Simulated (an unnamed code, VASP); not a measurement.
## Ti: VASP beside the unnamed code

The input INCAR:

```
SYSTEM = Ti
PREC = Accurate
ENCUT = 500
EDIFF = 1E-6
ISMEAR = 1
SIGMA = 0.1
LREAL = .False.
LASPH = .True.
NELM = 120
ALGO = Normal
ISIF = 2
LWAVE = .False.
LCHARG = .False.
GGA = CA
NBANDS = 110
GGA_COMPAT = .False.
```

File KPOINTS:

```
Automatic mesh
0
Gamma
  4 4 2
  0 0 0
```

The input POSCAR:

```
Ti
1.0
    5.8787149787      0.0000000578      0.0000000000
   -2.9393575394      5.0911164843      0.0000000000
    0.0000000000      0.0000000000      9.2970418656
Ti
16
Direct
    0.1666666666      0.3333333334      0.1250000000
    0.3333333334      0.1666666666      0.3750000000
    0.1666666666      0.3333333334      0.6250000000
    0.3333333334      0.1666666666      0.8750000000
    0.1666666666      0.8333333333      0.1250000000
    0.3333333334      0.6666666666      0.3750000000
    0.1666666666      0.8333333333      0.6250000000
    0.3333333334      0.6666666666      0.8750000000
    0.6666666666      0.3333333334      0.1250000000
    0.8333333333      0.1666666666      0.3750000000
    0.6666666666      0.3333333334      0.6250000000
    0.8333333333      0.1666666666      0.8750000000
    0.6666666666      0.8333333333      0.1250000000
    0.8333333333      0.6666666666      0.3750000000
    0.6666666666      0.8333333333      0.6250000000
    0.8333333333      0.6666666666      0.8750000000
```

Input for the unnamed code:

```yaml
crystal:
  lattice:
    - [5.8787149787, 5.78e-08, 0.0]
    - [-2.9393575394, 5.0911164843, 0.0]
    - [0.0, 0.0, 9.2970418656]
  atoms:
    - { symbol: Ti, position: [0.1666666666, 0.3333333334, 0.125] }
    - { symbol: Ti, position: [0.3333333334, 0.1666666666, 0.375] }
    - { symbol: Ti, position: [0.1666666666, 0.3333333334, 0.625] }
    - { symbol: Ti, position: [0.3333333334, 0.1666666666, 0.875] }
    - { symbol: Ti, position: [0.1666666666, 0.8333333333, 0.125] }
    - { symbol: Ti, position: [0.3333333334, 0.6666666666, 0.375] }
    - { symbol: Ti, position: [0.1666666666, 0.8333333333, 0.625] }
    - { symbol: Ti, position: [0.3333333334, 0.6666666666, 0.875] }
    - { symbol: Ti, position: [0.6666666666, 0.3333333334, 0.125] }
    - { symbol: Ti, position: [0.8333333333, 0.1666666666, 0.375] }
    - { symbol: Ti, position: [0.6666666666, 0.3333333334, 0.625] }
    - { symbol: Ti, position: [0.8333333333, 0.1666666666, 0.875] }
    - { symbol: Ti, position: [0.6666666666, 0.8333333333, 0.125] }
    - { symbol: Ti, position: [0.8333333333, 0.6666666666, 0.375] }
    - { symbol: Ti, position: [0.6666666666, 0.8333333333, 0.625] }
    - { symbol: Ti, position: [0.8333333333, 0.6666666666, 0.875] }
basis:
  ecutwfc: 420
  xc_grid: 2
hamiltonian:
  xc: lda
  pseudopotentials: { kind: paw, paw: { folder: soft_1 } }
kpoints:
  mp_grid: { grid: [4, 4, 2] }
scf:
  occupations: { method: methfessel_paxton, width: 0.1 }
  max_iter: 120
output:
  forces: true
  stress: true
```

Alike in both runs: task single point; functional LDA; k mesh 4 × 4 × 2; occupations methfessel-paxton of order 1, width 0.1 eV; no spin polarisation.

|  | VASP | unnamed code |
| --- | --- | --- |
| version | VASP 6.6.1 | unnamed code |
| potentials or method | VASP PAW LDA potentials, release 64 (Ti_sv) | plane-wave PAW DFT |
| plane-wave cutoff (eV) | 500 | 420 |
| valence electrons in the cell | 192 | 192 |

The unnamed code gave:

```
pressure (GPa)                                                : -8.8
traceless stress, the component that is largest in VASP (GPa) : -0.54
```

Problem. What did VASP give for the same quantities?

Solution. Pressure (GPa): -8.9; traceless stress, the component that is largest in VASP (GPa): -0.55.

The unnamed code warns that its potentials were made for another functional, while VASP's fit it. LDA's correlation is that of Perdew and Zunger in VASP and of Perdew and Wang (1992) in the unnamed code.

Cost of the runs:

|  | VASP | unnamed code |
| --- | --- | --- |
| wall time | not given | 2.4 s |
| run on | 1 core | 8 threads |
| processor | virtual AMD Turin | Arm Neoverse V1 |
| launch command | `mpirun -np 1 vasp_std > vasp.out` | `dft run input.yaml --threads 8 --pin off --max-ram 19783MiB --backend cpu --events-out ev --progress --plain --runs-dir out` |

Each run was timed once on a host shared with other jobs, which can slow it. A run may also have computed things that aren't shown. The unnamed code was a development build. These times show the scale of the cost.
